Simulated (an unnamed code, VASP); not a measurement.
## One calculation of Ge2SbO3, two programs

```
Ge Sb O
1.0
     4.18273    0.00000    0.00000
     0.00000    4.18273    0.00000
     0.00000    0.00000    5.45515
Ge Sb O
2 1 3
Cartesian
  0.0000 0.0000 2.7276
  2.0914 2.0914 2.7276
  0.0000 0.0000 0.0000
  2.0914 2.0914 0.0000
  0.0000 2.0914 2.7276
  2.0914 0.0000 2.7276
```

Alike in both runs: functional PBE; k mesh 10 × 10 × 8; occupations gaussian, width 0.1 eV; no spin polarisation.

The unnamed code relaxed the structure, and its values are those at the end. VASP's run is a single point on that final structure, the one shown.

|  | VASP | unnamed code |
| --- | --- | --- |
| version | VASP 6.6.1 | unnamed code |
| potentials or method | VASP PAW PBE potentials, release 64 (Ge_d, Sb, O) | scalar-relativistic, plane waves, PAW |
| plane-wave cutoff (eV) | 520 | 420 |
| valence electrons in the cell | 51 | 61 |

```csv
,VASP,unnamed code,unnamed code less VASP
gap on the k mesh at the Fermi level (eV),none,none,-
pressure (GPa),0.0,0.0,-0.03
```

A gap of «none» marks a metal or a gap that the smearing closes. The functional is the same, so the differences come from potentials, cutoffs and numerics. VASP's potentials hold 51 valence electrons a cell and the unnamed code's 61, so a difference there can come from the potentials and not from the codes.

Spin-orbit coupling is off throughout.

Cost of the runs:

- unnamed code: 125 s of wall time on 1 thread of an Intel Xeon 6975P-C (Granite Rapids), started by `dft run input.yaml --threads 1 --pin off --max-ram 2560MiB --backend cpu --events-out ev --progress --plain --runs-dir out`.

Each time is that of a single run on a shared host, so it is rough. The unnamed code's time covers its whole relaxation, of 7 steps. The unnamed code was a development build. These times show the scale of the cost.
